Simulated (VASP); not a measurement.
# MgBrF in VASP: a series of runs

Aim: see how the results for MgBrF move with the level of theory and the settings. Levels: LDA, PBEsol, PBE. Tasks: single point.

Program: VASP 6.6.1. These are calculated values, not measurements. Logs are shortened: lines on timing, memory, paths and dates and some standing lists are left out, and cuts for length are marked.

## (1) The cell of the first run

The cell holds a slab with vacuum, 3 atoms: a = 3.337 Å, b = 3.337 Å, c = 29.374 Å, α = 90.00°, β = 90.00°, γ = 120.00°.

## (2) Single point, LDA

The input, INCAR:

```
SYSTEM = MgBrF
PREC = Accurate
ENCUT = 520
EDIFF = 1E-7
ISMEAR = -1
SIGMA = 0.02
LREAL = .False.
LASPH = .True.
NELM = 80
ALGO = Normal
ISIF = 2
LWAVE = .False.
LCHARG = .True.
LDIPOL = .True.
IDIPOL = 3
DIPOL = 0.5 0.5 0.306
GGA = CA
LELF = .True.
LVHAR = .True.
LVACPOTAV = .True.
NBANDS = 15
```

The input, KPOINTS:

```
regular mesh
0
Gamma
  12 12 1
  0 0 0
```

The input, POSCAR:

```
MgBrF
1.0
    3.3373977992      0.0000000000      0.0000000000
   -1.6686988996      2.8902712766      0.0000000000
    0.0000000000      0.0000000000     29.3741521600
Mg F Br
1 1 1
Direct
    0.3333333333      0.6666666667      0.3153557231
    0.6666666667      0.3333333333      0.3485444617
    0.6666666667      0.3333333333      0.2552752813
```

Potentials or basis: VASP PAW LDA potentials, release 64 (Mg, F, Br).

Command:

```
$ cat potpaw_LDA.64/Mg/POTCAR potpaw_LDA.64/F/POTCAR potpaw_LDA.64/Br/POTCAR > POTCAR
$ mpirun -np 1 vasp_std > vasp.out
```

OUTCAR:

```text
SYSTEM = MgBrF
   PREC = Accurate
   ENCUT = 520
   EDIFF = 1E-7
   ISMEAR = -1
   LREAL = .False.
   LASPH = .True.
   NELM = 80
   ISIF = 2
   GGA = CA

 ion  position               nearest neighbor table
   1  0.333  0.667  0.315-   2 2.16   2 2.16   2 2.16   3 2.61   3 2.61   3 2.61
   2  0.667  0.333  0.349-   1 2.16   1 2.16   1 2.16
   3  0.667  0.333  0.255-   1 2.61   1 2.61   1 2.61

  LATTYP: Found a hexagonal cell.
 ALAT       =     3.3373977992
 C/A-ratio  =     8.8015136125

  Lattice vectors:

 A1 = (   3.3373977992,   0.0000000000,   0.0000000000)
 A2 = (  -1.6686988996,   2.8902712766,   0.0000000000)
 A3 = (   0.0000000000,   0.0000000000,  29.3741521600)

Analysis of symmetry for initial positions (statically):
=====================================================================
 Subroutine PRICEL returns:
 Original cell was already a primitive cell.

 Routine SETGRP: Setting up the symmetry group for a
 hexagonal supercell.

 Subroutine GETGRP returns: Found  6 space group operations
 (whereof  6 operations were pure point group operations)
 out of a pool of 24 trial point group operations.

The static configuration has the point symmetry C_3v.

Analysis of symmetry for dynamics (positions and initial velocities):
=====================================================================
 Subroutine PRICEL returns:
 Original cell was already a primitive cell.

 Routine SETGRP: Setting up the symmetry group for a
 hexagonal supercell.

 Subroutine GETGRP returns: Found  6 space group operations
 (whereof  6 operations were pure point group operations)
 out of a pool of 24 trial point group operations.

The dynamic configuration has the point symmetry C_3v.

 Subroutine INISYM returns: Found  6 space group operations
 (whereof  6 operations are pure point group operations),
 and found     1 'primitive' translations

----------------------------------------------------------------------------------------

                                     Primitive cell

  volume of cell :     283.3426

  direct lattice vectors                    reciprocal lattice vectors
     3.337397799  0.000000000  0.000000000     0.299634644  0.172994142  0.000000000
    -1.668698900  2.890271277  0.000000000     0.000000000  0.345988284  0.000000000
     0.000000000  0.000000000 29.374152160     0.000000000  0.000000000  0.034043536

  length of vectors
     3.337397799  3.337397799 29.374152160     0.345988284  0.345988284  0.034043536

  position of ions in fractional coordinates (direct lattice)
     0.333333333  0.666666667  0.315355723
     0.666666667  0.333333333  0.348544462
     0.666666667  0.333333333  0.255275281

  ion indices of the primitive-cell ions
[... 93 lines left out ...]
  Thomas-Fermi vector in A             =   1.689893
   LORBIT       =      0    0 simple, 1 ext, 2 COOP (PROOUT), +10 PAW based schemes
   GGA     = CA    functional components
   LHFCALC =     F    Hartree Fock is set to
   AEXX    =    0.0000 exact exchange contribution
   IVDW    =     0    specifies the selected vdW correction
   LEPSILON=     F    determine dielectric tensor
   LRPA    =     F    only Hartree local field effects (RPA)
 non-spin polarized calculation
  energy-cutoff  :      520.00
  volume of cell :      283.34
 maximum number of plane-waves:      7664
 NGX is ok and might be reduce to    28
   NGX = 13   NGY = 13   NGZ =109

 dipolmoment           0.000000      0.000000      0.000008 electrons x Angstroem

 number of electron      16.0000001 magnetization

 dipolmoment           0.000000      0.000000     -0.061786 electrons x Angstroem

 Free energy of the ion-electron system (eV)
  ---------------------------------------------------
  ext. energy  EPLUGINS =         0.00000000
  ---------------------------------------------------
  free energy    TOTEN  =       -12.58621805 eV

  energy without entropy =      -12.58621805  energy(sigma->0) =      -12.58621805

 E-fermi :  -3.6769     XC(G=0):  -2.0853

 val. band max:       -4.1075321949   @ k =   0.0000   0.0000   0.0000
 cond. band min:      -2.5402463645   @ k =   0.0000   0.0000   0.0000
 fundamental gap:      1.5672858304
 Fermi energy:        -3.6768615779

 k-point     1 :       0.0000    0.0000    0.0000
  band No.  band energies     occupation
      1     -27.9499      2.00000
      2     -19.2943      2.00000
      3     -10.3927      2.00000
      4      -9.6589      2.00000
      5      -9.6589      2.00000
      6      -7.3702      2.00000
      7      -4.1075      2.00000
      8      -4.1075      2.00000
      9      -2.5402      0.00000
     10       0.6263      0.00000
     11       1.1746      0.00000
     12       1.5843      0.00000
     13       1.9523      0.00000
     14       2.5630      0.00000
[... 311 lines left out ...]
      2     -18.0148      2.00000
      3     -10.5846      2.00000
      4     -10.5565      2.00000
      5      -9.7582      2.00000
      6      -7.9995      2.00000
      7      -7.7976      2.00000
      8      -5.9214      2.00000
      9       0.1706      0.00000
     10       1.4445      0.00000
     11       3.7984      0.00000
     12       4.5843      0.00000
     13       4.9776      0.00000
     14       6.1349      0.00000
     15       6.4581      0.00000

------------------------ aborting loop because EDIFF is reached ----------------------------------------

 vacuum level on the upper side and lower side of the slab       (xc-potential included)        -0.449         0.303

  FORCE on cell =-STRESS in cart. coord.  units (eV):
  Direction    XX          YY          ZZ          XY          YZ          ZX
  --------------------------------------------------------------------------------------
  -------------------------------------------------------------------------------------
  Total       -0.1977211     -0.1977211     -0.1134304      0.0000000      0.0000000      0.0000000
  in kB       -1.1180252     -1.1180252     -0.6413985      0.0000000      0.0000000      0.0000000
  external PRESSURE =      -0.9591496 kB  Pullay stress =       0.0000000 kB

 VOLUME and BASIS-vectors are now :
 -----------------------------------------------------------------------------
  energy-cutoff  :      520.00
  volume of cell :      283.34
      direct lattice vectors                 reciprocal lattice vectors
     3.337397799  0.000000000  0.000000000     0.299634644  0.172994142  0.000000000
    -1.668698900  2.890271277  0.000000000     0.000000000  0.345988284  0.000000000
     0.000000000  0.000000000 29.374152160     0.000000000  0.000000000  0.034043536

 POSITION                                       TOTAL-FORCE (eV/Angst)
 -----------------------------------------------------------------------------------
     -0.00000      1.92685      9.26331        -0.000000      0.000000      0.006383
      1.66870      0.96342     10.23820         0.000000     -0.000000     -0.030361
      1.66870      0.96342      7.49849        -0.000000     -0.000000      0.023978
 -----------------------------------------------------------------------------------
    total drift:                                0.000000     -0.000000      0.000257

  FREE ENERGIE OF THE ION-ELECTRON SYSTEM (eV)
  ---------------------------------------------------
  free  energy   TOTEN  =       -12.5862180468 eV

  energy  without entropy=      -12.5862180468  energy(sigma->0) =      -12.58621805

 vacuum level on the upper side and lower side of the slab         0.968         2.127
```

Wall time 2.3 min (1 thread of Intel Xeon Platinum 8259CL at 2.50GHz (Skylake/Cascade Lake), shared host); peak memory 0.38 GiB.

Results:

```
Free energy                            : -12.5862 eV
Largest force                          : 0.030 eV/Å
Band gap on the k mesh                 : 1.57 eV
Ionisation potential of the upper face : 5.08 eV
```

Forces in eV/Å, atoms in the order of the input:
```
Mg   0.000  0.000  0.006
F    0.000  0.000 -0.030
Br   0.000  0.000  0.024
```

## (3) Single point, PBEsol

This run uses another cell than the first one.

The input, INCAR:

```
SYSTEM = MgBrF
ALGO = Normal
DIPOL = 0.5 0.5 0.306
EDIFF = 1E-7
ENCUT = 520
GGA = PS
IDIPOL = 3
ISIF = 2
ISMEAR = -1
LASPH = .TRUE.
LCHARG = .FALSE.
LDIPOL = .TRUE.
LREAL = .FALSE.
LWAVE = .FALSE.
NBANDS = 15
NELM = 100
PREC = Accurate
SIGMA = 0.02
```

The input, KPOINTS:

```
k-points
0
G
  12 12 1
  0 0 0
```

The input, POSCAR:

```
MgBrF
1.0
    3.3887360841      0.0000000000      0.0000000000
   -1.6943680420      2.9347315355      0.0000000000
    0.0000000000      0.0000000000     29.3741521600
Mg F Br
1 1 1
Direct
    0.3333333333      0.6666666667      0.3152667448
    0.6666666667      0.3333333333      0.3491390425
    0.6666666667      0.3333333333      0.2547696787
```

Potentials or basis: VASP PAW PBE potentials, release 64 (Mg, F, Br).

Command:

```
$ cat potpaw_PBE.64/Mg/POTCAR potpaw_PBE.64/F/POTCAR potpaw_PBE.64/Br/POTCAR > POTCAR
$ mpirun -np 1 vasp_std > vasp.out
```

It took 3.1 min on 1 thread of Intel Xeon Platinum 8259CL at 2.50GHz (Skylake/Cascade Lake), shared host; peak memory 0.47 GiB.

The run converged. Its results:

```
Free energy            : -11.7798 eV
Largest force          : 0.016 eV/Å
Band gap on the k mesh : 1.86 eV
```

Forces on the atoms (eV/Å):
```
Mg   0.000  0.000  0.001
F    0.000  0.000 -0.016
Br   0.000  0.000  0.015
```

Levels at points of the mesh, in eV from the valence-band top:
```csv
k point,band 5,band 6,band 7,band 8,band 9,band 10,band 11,band 12
"(0.00, 0.00, 0.00)",-5.09,-2.98,0.00,0.00,1.86,4.86,5.37,5.78
"(0.50, 0.00, 0.00)",-5.26,-4.51,-1.85,-1.09,3.92,5.12,7.26,7.89
```

Caveat: the PAW data sets were made with another functional, which shifts forces and pressure a little.

## (4) Single point, PBE

This run uses another cell than the first one.

The input, INCAR:

```
PREC = Accurate
ENCUT = 520
EDIFF = 1E-7
ISMEAR = -1
SIGMA = 0.02
LREAL = F
LASPH = T
NELM = 80
ALGO = Normal
ISIF = 2
LWAVE = F
LCHARG = F
LDIPOL = T
IDIPOL = 3
DIPOL = 0.5 0.5 0.306
GGA = PE
NBANDS = 15
```

The input, KPOINTS:

```
Automatic mesh
0
Gamma
  12 12 1
```

The input, POSCAR:

```
MgBrF
1.0
    3.4048684003      0.0000000000      0.0000000000
   -1.7024342001      2.9487025312      0.0000000000
    0.0000000000      0.0000000000     29.3741521600
Mg F Br
1 1 1
Direct
    0.3333333333      0.6666666667      0.3151533568
    0.6666666667      0.3333333333      0.3491493687
    0.6666666667      0.3333333333      0.2548727406
```

Command:

```
$ cat potpaw_PBE.64/Mg/POTCAR potpaw_PBE.64/F/POTCAR potpaw_PBE.64/Br/POTCAR > POTCAR
$ mpirun -np 1 vasp_std > vasp.out
```

It took 3 min on 1 thread of Intel Xeon Platinum 8259CL at 2.50GHz (Skylake/Cascade Lake), shared host; peak memory 0.48 GiB.

Results (log left out):

```
Free energy            : -11.1830 eV
Largest force          : 0.171 eV/Å
Band gap on the k mesh : 1.98 eV
```

Forces on the atoms (eV/Å):
```
Mg   0.000  0.000  0.062
F    0.000  0.000  0.109
Br   0.000  0.000 -0.171
```

Levels at points of the mesh, in eV from the valence-band top:
| k point | band 6 | band 7 | band 8 | band 9 | band 10 | band 11 |
| --- | --- | --- | --- | --- | --- | --- |
| (0.00, 0.00, 0.00) | -2.85 | 0.00 | 0.00 | 1.98 | 4.90 | 5.46 |
| (0.50, 0.00, 0.00) | -4.37 | -1.76 | -1.05 | 4.12 | 5.21 | 7.33 |

## (5) Single point, LDA

This run uses another cell than the first one.

The input, INCAR:

```
SYSTEM = MgBrF
  PREC = Accurate
  ENCUT = 520
  EDIFF = 1E-6
  ISMEAR = 0
  SIGMA = 0.01
  LREAL = .FALSE.
  LASPH = .TRUE.
  NELM = 100
  ALGO = Normal
  ISIF = 2
  LWAVE = .FALSE.
  LCHARG = .TRUE.
  LDIPOL = .TRUE.
  IDIPOL = 3
  DIPOL = 0.5 0.5 0.306
  LELF = .TRUE.
  LVHAR = .TRUE.
  LVACPOTAV = .TRUE.
  NBANDS = 15
```

The input, KPOINTS:

```
regular mesh
0
G
  12 12 1
  0 0 0
```

POSCAR is that of step 4.

Potentials or basis: VASP PAW LDA potentials, release 64 (Mg, F, Br).

Command:

```
$ cat potpaw_LDA.64/Mg/POTCAR potpaw_LDA.64/F/POTCAR potpaw_LDA.64/Br/POTCAR > POTCAR
$ mpirun -np 1 vasp_std > vasp.out
```

Wall time 2.4 min (1 thread of Intel Xeon Platinum 8259CL at 2.50GHz (Skylake/Cascade Lake), shared host); peak memory 0.38 GiB.

The run converged. Its results:

| Property | Result |
| --- | --- |
| Free energy | -12.5530 eV |
| Largest force | 0.303 eV/Å |
| Band gap on the k mesh | 1.76 eV |

Forces in eV/Å, atoms in the order of the input:
```
Mg   0.000  0.000  0.064
F    0.000  0.000 -0.303
Br   0.000  0.000  0.240
```

Levels at points of the mesh, in eV from the valence-band top:
| k point | band 6 | band 7 | band 8 | band 9 | band 10 | band 11 |
| --- | --- | --- | --- | --- | --- | --- |
| (0.00, 0.00, 0.00) | -2.90 | 0.00 | 0.00 | 1.76 | 5.04 | 5.65 |
| (0.50, 0.00, 0.00) | -4.43 | -1.78 | -1.07 | 3.93 | 4.97 | 7.13 |

## (6) Single point, PBE

This run uses another cell than the first one.

The input, INCAR:

```
PREC = Accurate ; ENCUT = 520
EDIFF = 1E-6 ; ISMEAR = -1
SIGMA = 0.02 ; LREAL = False
LASPH = True ; NELM = 80
ALGO = Normal ; ISIF = 2
LWAVE = False ; LCHARG = False
LDIPOL = True ; IDIPOL = 3
DIPOL = 0.5 0.5 0.306 ; GGA = PE
NBANDS = 15
```

The input, KPOINTS:

```
regular mesh
0
Gamma
  12 12 1
```

The input, POSCAR:

```
MgBrF
1.0
    3.4334139354      0.0000000000      0.0000000000
   -1.7167069677      2.9734236898      0.0000000000
    0.0000000000      0.0000000000     29.3741521600
Mg F Br
1 1 1
Direct
    0.3333333333      0.6666666667      0.3152599602
    0.6666666667      0.3333333333      0.3494877342
    0.6666666667      0.3333333333      0.2544277717
```

Potentials or basis: VASP PAW PBE potentials, release 64 (Mg, F, Br).

Command:

```
$ cat potpaw_PBE.64/Mg/POTCAR potpaw_PBE.64/F/POTCAR potpaw_PBE.64/Br/POTCAR > POTCAR
$ mpirun -np 1 vasp_std > vasp.out
```

It took 2.6 min on 1 thread of Intel Xeon Platinum 8259CL at 2.50GHz (Skylake/Cascade Lake), shared host; peak memory 0.49 GiB.

The run converged. Its results:

| Item | Value |
| --- | --- |
| Free energy | -11.1876 eV |
| Largest force | 0.019 eV/Å |
| Band gap on the k mesh | 1.96 eV |

Forces in eV/Å, atoms in the order of the input:
```
Mg   0.000  0.000 -0.003
F    0.000  0.000 -0.016
Br   0.000  0.000  0.019
```

Levels at points of the mesh, in eV from the valence-band top:
| k point | band 5 | band 6 | band 7 | band 8 | band 9 | band 10 | band 11 | band 12 |
| --- | --- | --- | --- | --- | --- | --- | --- | --- |
| (0.00, 0.00, 0.00) | -4.81 | -2.76 | 0.00 | 0.00 | 1.96 | 4.95 | 5.50 | 5.90 |
| (0.50, 0.00, 0.00) | -4.97 | -4.21 | -1.71 | -1.01 | 4.14 | 5.15 | 7.32 | 7.96 |

## (7) Summary

| level | potentials or basis | cell | smearing | gap on the mesh (eV) | largest force (eV/Å) |
| --- | --- | --- | --- | --- | --- |
| LDA | VASP PAW LDA potentials, release 64 (Mg, F, Br) | a = 3.337, b = 3.337, c = 29.374 Å, angles 90.0, 90.0, 120.0°, 3 atoms, atomic positions A | fermi-dirac 0.02 eV | 1.57 | 0.03 |
| PBEsol | VASP PAW PBE potentials, release 64 (Mg, F, Br) | a = 3.389, b = 3.389, c = 29.374 Å, angles 90.0, 90.0, 120.0°, 3 atoms, atomic positions B | fermi-dirac 0.02 eV | 1.86 | 0.02 |
| PBE | VASP PAW PBE potentials, release 64 (Mg, F, Br) | a = 3.405, b = 3.405, c = 29.374 Å, angles 90.0, 90.0, 120.0°, 3 atoms, atomic positions B | fermi-dirac 0.02 eV | 1.98 | 0.17 |
| LDA | VASP PAW LDA potentials, release 64 (Mg, F, Br) | a = 3.405, b = 3.405, c = 29.374 Å, angles 90.0, 90.0, 120.0°, 3 atoms, atomic positions B | gaussian 0.01 eV | 1.76 | 0.30 |
| PBE | VASP PAW PBE potentials, release 64 (Mg, F, Br) | a = 3.433, b = 3.433, c = 29.374 Å, angles 90.0, 90.0, 120.0°, 3 atoms, atomic positions C | fermi-dirac 0.02 eV | 1.96 | 0.02 |

Alike in all rows: task single point; no spin polarisation; k mesh 12 × 12 × 1; cutoff (eV) 520.

Caveats: the PAW data sets were made with another functional, which shifts forces and pressure a little (at least some runs).

Total energies depend on the potentials used, so only differences within one code and one set of settings carry meaning.
